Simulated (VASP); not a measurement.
Here is a VASP 6.6.1 calculation.

Contents of INCAR:

```
PREC = Accurate
ENCUT = 750
EDIFF = 1E-6
ISMEAR = 0
SIGMA = 0.01
LREAL = F
LASPH = T
NELM = 120
ALGO = Normal
ISIF = 2
LWAVE = F
LCHARG = T
GGA = PS
LELF = T
LVHAR = T
NBANDS = 9
GGA_COMPAT = F
```

The input KPOINTS:

```
regular mesh
0
Gamma
  10 10 10
```

POSCAR

```
LiH
1.0
    1.9505650409      1.9505650409      0.0000000000
   -1.9505650409      1.9505650409      0.0000000000
    0.0000000000      1.9505650409      1.9987430050
Li H
1 1
Direct
    0.0000000000      0.0000000000      0.0000000000
    0.5000000000      0.5000000000      0.0000000000
```

Potentials or basis: VASP PAW PBE potentials, release 64 (Li_sv, H).

Command:

```sh
$ cat potpaw_PBE.64/Li_sv/POTCAR potpaw_PBE.64/H/POTCAR > POTCAR
$ mpirun -np 1 vasp_std > vasp.out
```

Task: Predict the pressure.

Result: 1.4 GPa.

Task: Predict the band gap on the k mesh.

Result: 2.41 eV (least direct gap 2.61 eV).

Stress tensor (GPa, compression positive):
```
 2.08  0.00  0.00
 0.00  2.08  0.00
 0.00  0.00 -0.09
```

Caveat: the cell differs from its parent crystal (film at in-plane strain -0.02); the PAW data sets were made with another functional, which shifts forces and pressure a little. A k mesh can miss the band edges.

Cost: the PBEsol single point behind this (2 atoms in its input) needed 12 s (wall time) on one MPI rank of Intel Xeon Platinum 8488C (Sapphire Rapids). The host was shared with other jobs, which can slow a run.
